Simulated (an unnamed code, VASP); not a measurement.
**SnTe in VASP and in the unnamed code**

```
CELL_PARAMETERS angstrom
0.00000 3.56234 3.56234
3.56234 0.00000 3.56234
3.56234 3.56234 0.00000
ATOMIC_POSITIONS crystal
Te 0.24888 0.24909 0.25300
Sn 0.99894 0.00760 0.99570
```

Change from the starting cell: volume scaled by 0.96.

Alike in both runs: task single point; functional PBE; dispersion D3(BJ); k mesh 5 × 5 × 5; occupations tetrahedron; non-collinear spin, spin-orbit coupling.

```csv
,VASP,unnamed code
version,VASP 6.6.1,unnamed code
potentials or method,"VASP PAW PBE potentials, release 64 (Te, Sn_d), cutoff 520 eV","all-electron LAPW, relativistic spinors"
```

|  | VASP | unnamed code | unnamed code less VASP |
| --- | --- | --- | --- |
| pressure (GPa) | 0.2 | 0.2 | +0.01 |
| traceless stress, the component that is largest in VASP (GPa) | 0.23 | 0.23 | -0.004 |
| rms of the force components (eV/Å) | 0.059 | 0.059 | -0.0006 |

Atom by atom the forces differ by 0.001 eV/Å (rms over components). The unnamed code ran all-electron here, and VASP with PAW potentials.

How long it took:

|  | VASP | unnamed code |
| --- | --- | --- |
| wall time | not given | 158 s |
| run on | 1 core | 1 thread |
| processor | Intel Xeon 8259CL | Arm Neoverse V2 |
| launch command | `mpirun -np 1 vasp_ncl > vasp.out` | `dft run input.yaml --threads 1 --pin off --max-ram 3072MiB --backend cpu --events-out ev --progress --plain --runs-dir out` |

Each time is that of a single run on a shared host, so it is rough. A run may also have computed things that aren't shown. The unnamed code was a development build. These times show the scale of the cost.
